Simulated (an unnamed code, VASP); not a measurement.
## One calculation of BN, two programs

File INCAR:

```
PREC = Accurate
ENCUT = 520
EDIFF = 1E-6
ISMEAR = 1
SIGMA = 0.05
LREAL = False
LASPH = True
NELM = 80
ALGO = Normal
ISIF = 2
LWAVE = False
LCHARG = True
GGA = PE
IVDW = 12
LELF = True
LVHAR = True
NBANDS = 16
```

KPOINTS

```
regular mesh
0
Gamma
  12 12 4
```

Contents of POSCAR:

```
BN
1.0
    2.5061127838      0.0000000000      0.0000000000
   -1.2530563919      2.1703573356      0.0000000000
    0.0000000000      0.0000000000      6.5923998870
B N
2 2
Direct
    0.0098370898      0.0196741796      0.5000000000
    0.3368051924      0.6736103848      0.0000000000
   -0.0026792347     -0.0053584693      0.0000000000
    0.6590746271      0.3181492543      0.5000000000
```

Input for the unnamed code:

```yaml
crystal:
  lattice:
    - [2.5061127838, 0.0, 0.0]
    - [-1.2530563919, 2.1703573356, 0.0]
    - [0.0, 0.0, 6.592399887]
  atoms:
    - { symbol: B, position: [0.0098370898, 0.0196741796, 0.5] }
    - { symbol: B, position: [0.3368051924, 0.6736103848, 0.0] }
    - { symbol: "N", position: [-0.0026792347, -0.0053584693, 0.0] }
    - { symbol: "N", position: [0.6590746271, 0.3181492543, 0.5] }
basis:
  ecutwfc: 520.0
kpoints:
  mp_grid: { grid: [12, 12, 4] }
hamiltonian:
  xc: pbe
  dispersion: d3bj
scf:
  occupations: { method: methfessel_paxton, width: 0.05 }
output:
  forces: true
  stress: true
  eigenvalues: true
```

Change from the starting cell: mode 4 frozen in at +0.000 Å and mode 10 at +0.043 Å (largest displacements).

Alike in both runs: task single point; functional PBE; dispersion D3(BJ); k mesh 12 × 12 × 4; occupations methfessel-paxton of order 1, width 0.05 eV; no spin polarisation.

```csv
,VASP,unnamed code
version,VASP 6.6.1,unnamed code
potentials or method,"VASP PAW PBE potentials, release 64 (B, N)","scalar-relativistic, plane waves, PAW"
plane-wave cutoff (eV),520,520
valence electrons in the cell,16,16
```

```csv
,VASP,unnamed code,unnamed code less VASP
gap on the k mesh at the Fermi level (eV),4.25,4.25,+0.005
least direct gap on the mesh (eV),4.48,4.48,+0.001
pressure (GPa),1.2,1.2,-0.02
"traceless stress, the component that is largest in VASP (GPa)",5.97,5.87,-0.107
rms of the force components (eV/Å),1.203,1.205,+0.0026
```

Atom by atom the forces differ by 0.003 eV/Å (rms over components).

Time and hardware:

|  | unnamed code | VASP |
| --- | --- | --- |
| wall time | 6.7 s | not given |
| run on | 1 thread | 1 core |
| processor | Arm Neoverse V1 | Intel Xeon 8259CL |
| launch command | `dft run input.yaml --threads 1 --pin off --max-ram 2048MiB --backend cpu --events-out ev --progress --plain --runs-dir out` | `mpirun -np 1 vasp_std > vasp.out` |

Each run was timed once on a host shared with other jobs, which can slow it. A time includes anything else that the run computed. The unnamed code was a development build.
